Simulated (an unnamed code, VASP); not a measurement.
# Zr3O: VASP beside the unnamed code

```xyz
8
Lattice="5.6357 0.0000 0.0000 -2.8179 4.8807 0.0000 0.0000 0.0000 5.1805" Properties=species:S:1:pos:R:3 pbc="T T T"
Zr    1.9135    0.0000    0.0000
Zr    0.9568    1.6572    2.5902
Zr   -0.9568    1.6572    0.0000
Zr    3.7222    0.0000    2.5902
Zr    1.8611    3.2235    0.0000
Zr   -1.8611    3.2235    2.5902
O     0.0000    3.2538    1.2951
O     2.8179    1.6269    3.8854
```

Alike in both runs: functional r2SCAN; dispersion rVV10; k mesh 6 × 6 × 8; occupations gaussian, width 0.1 eV; no spin polarisation.

The unnamed code relaxed the structure, and its values are those at the end. VASP's run is a single point on that final structure, the one shown.

```csv
,VASP,unnamed code
version,VASP 6.6.1,unnamed code
potentials or method,"VASP PAW PBE potentials, release 64 (Zr_sv, O), cutoff 520 eV","scalar-relativistic, plane waves, PAW"
valence electrons in the cell,84,84
```

|  | VASP | unnamed code | unnamed code less VASP |
| --- | --- | --- | --- |
| gap on the k mesh at the Fermi level (eV) | none | none | - |
| pressure (GPa) | 0.3 | 0.0 | -0.27 |
| rms of the force components (eV/Å) | 0.009 | 0.001 | -0.0078 |

VASP's potentials were made for PBE, not for r2SCAN. A gap of «none» marks a metal or a gap that the smearing closes.

How long it took:

- unnamed code: 213 s of wall time on 2 threads of an Intel Xeon at 2.7 GHz, started by `dft run input.yaml --threads 2 --pin off --max-ram 5120MiB --backend cpu --events-out ev --progress --plain --runs-dir out`.

Each time is that of a single run on a host shared with other jobs, which can slow it. The unnamed code's time covers its whole relaxation, of 7 steps. The unnamed code was a development build.
